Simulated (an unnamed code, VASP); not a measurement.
## GaPSe3 in VASP and in the unnamed code

The input INCAR:

```
SYSTEM = GaPSe3
ALGO     = Normal         ! electronic algorithm
EDIFF    = 1E-7           ! SCF threshold, eV
EDIFFG   = -0.04          ! ionic threshold
ENCUT    = 600            ! plane-wave cutoff, eV
GGA      = PE             ! functional
IBRION   = 2              ! ionic algorithm
ISIF     = 3              ! what is computed and relaxed
ISMEAR   = 0              ! smearing method
LASPH    = .TRUE.         ! aspherical terms in the spheres
LCHARG   = .FALSE.        ! write CHGCAR
LREAL    = .FALSE.        ! projectors in reciprocal space
LWAVE    = .FALSE.        ! write WAVECAR
NELM     = 100            ! most SCF steps
NSW      = 90             ! ionic steps
PREC     = Accurate       ! precision mode
SIGMA    = 0.1            ! smearing width, eV
```

File KPOINTS:

```
k-points
0
G
  4 4 4
  0 0 0
```

Contents of POSCAR:

```
GaPSe3
1.0
    4.5800763951      0.0000000000      0.0000000000
    0.0000000000      4.5800763951      0.0000000000
    0.0000000000      0.0000000000      4.6374708362
Ga P Se
1 1 3
Direct
    0.0000000000      0.0000000000      0.0000000000
    0.5000000000      0.5000000000      0.5150000000
    0.5000000000      0.5000000000      0.9750000000
    0.0000000000      0.5000000000      0.4850000000
    0.5000000000      0.0000000000      0.4850000000
```

Input for the unnamed code:

```yaml
crystal:
  lattice:
    - [4.5800763951, 0.0, 0.0]
    - [0.0, 4.5800763951, 0.0]
    - [0.0, 0.0, 4.6374708362]
  atoms:
    - { symbol: Ga, position: [0.0, 0.0, 0.0] }
    - { symbol: P, position: [0.5, 0.5, 0.515] }
    - { symbol: Se, position: [0.5, 0.5, 0.975] }
    - { symbol: Se, position: [0.0, 0.5, 0.485] }
    - { symbol: Se, position: [0.5, 0.0, 0.485] }
basis:
  ecutwfc: 420
kpoints:
  mp_grid: { grid: [4, 4, 4] }
hamiltonian:
  xc: pbe
scf:
  occupations: { method: gaussian, width: 0.1 }
  lower_state_search: "off"
output:
  forces: true
  stress: true
  eigenvalues: true
relax:
  adjacent_minimum: "off"
  f_tol: 0.04
  max_steps: 70
  cell: { stress_tol: 0.4 }
```

Alike in both runs: task relaxation of cell and atoms; functional PBE; k mesh 4 × 4 × 4; occupations gaussian, width 0.1 eV; no spin polarisation.

```csv
,VASP,unnamed code
version,VASP 6.6.1,unnamed code
potentials or method,"VASP PAW PBE potentials, release 64 (Ga_d, P, Se), cutoff 600 eV","scalar-relativistic, plane waves, PAW"
valence electrons in the cell,36,66
```

VASP gave:

| Item | Value |
| --- | --- |
| gap on the k mesh at the Fermi level, each at its own relaxed structure (eV) | none |
| relaxed volume (Å³/atom) | 25.68 |
| relaxed cell length with the largest relative difference (Å) | 6.171 |

What did the unnamed code give for the same quantities?

gap on the k mesh at the Fermi level, each at its own relaxed structure (eV): none; relaxed volume (Å³/atom): 25.65; relaxed cell length with the largest relative difference (Å): 6.152.

A gap of «none» marks a metal or a gap that the smearing closes. VASP's potentials hold 36 valence electrons a cell and the unnamed code's 66, so a difference there can come from the potentials and not from the codes.

Noted on VASP's run: the volume moved by over 15 %.

Cost of the runs:

- unnamed code: 77 s of wall time on 1 thread of an Intel Xeon Platinum 8488C (Sapphire Rapids), started by `dft run input.yaml --threads 1 --pin off --max-ram 2560MiB --backend cpu --events-out ev --progress --plain --runs-dir out`.

Each time is that of a single run on a host shared with other jobs, which can slow it. The unnamed code's time covers its whole relaxation, of 15 steps. The unnamed code was a development build. These times show the scale of the cost.
